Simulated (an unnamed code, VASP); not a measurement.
TePb in VASP and in the unnamed code

```
CELL_PARAMETERS angstrom
0.00000 3.22700 3.22700
3.22700 0.00000 3.22700
3.22700 3.22700 0.00000
ATOMIC_POSITIONS crystal
Pb 0.50000 0.50000 0.50000
Te 0.00000 0.00000 0.00000
```

Alike in both runs: task single point; functional PBE-based global hybrid with a share of 0.35 of exact exchange; k mesh 4 × 4 × 4; occupations gaussian, width 0.05 eV; no spin polarisation.

|  | VASP | unnamed code |
| --- | --- | --- |
| version | VASP 6.6.1 | unnamed code |
| potentials or method | VASP PAW PBE potentials, release 64 (Pb_d, Te) | scalar-relativistic, plane waves, PAW |
| plane-wave cutoff (eV) | 520 | 420 |
| valence electrons in the cell | 20 | 30 |

The unnamed code gave:

```
gap on the k mesh at the Fermi level (eV) : 2.11
least direct gap on the mesh (eV)         : 2.11
pressure (GPa)                            : 1.1
```

Q: What did VASP give for the same quantities?

A: gap on the k mesh at the Fermi level (eV): 2.13; least direct gap on the mesh (eV): 2.13; pressure (GPa): 0.6.

VASP's potentials were made for PBE, not for PBE-based global hybrid. VASP's potentials hold 20 valence electrons a cell and the unnamed code's 30, so a difference there can come from the potentials and not from the codes. The unnamed code's warnings: stress exchange threshold loose, stress scf threshold loose.

The k mesh is coarse, so the values compare programs but aren't converged. Spin-orbit coupling is off throughout.

How long it took:

|  | VASP | unnamed code |
| --- | --- | --- |
| wall time | not given | 11 s |
| run on | 1 core | 4 threads |
| processor | Intel Xeon Platinum 8259CL (Skylake/Cascade Lake) | Arm Neoverse V1 |
| launch command | `mpirun -np 1 vasp_std > vasp.out` | `dft run input.yaml --threads 4 --pin off --max-ram 8192MiB --backend cpu --events-out ev --progress --plain --runs-dir out` |

Each time is that of a single run on a shared host, so it is rough. A run may also have computed things that aren't shown. The unnamed code was a development build. These times show the scale of the cost.
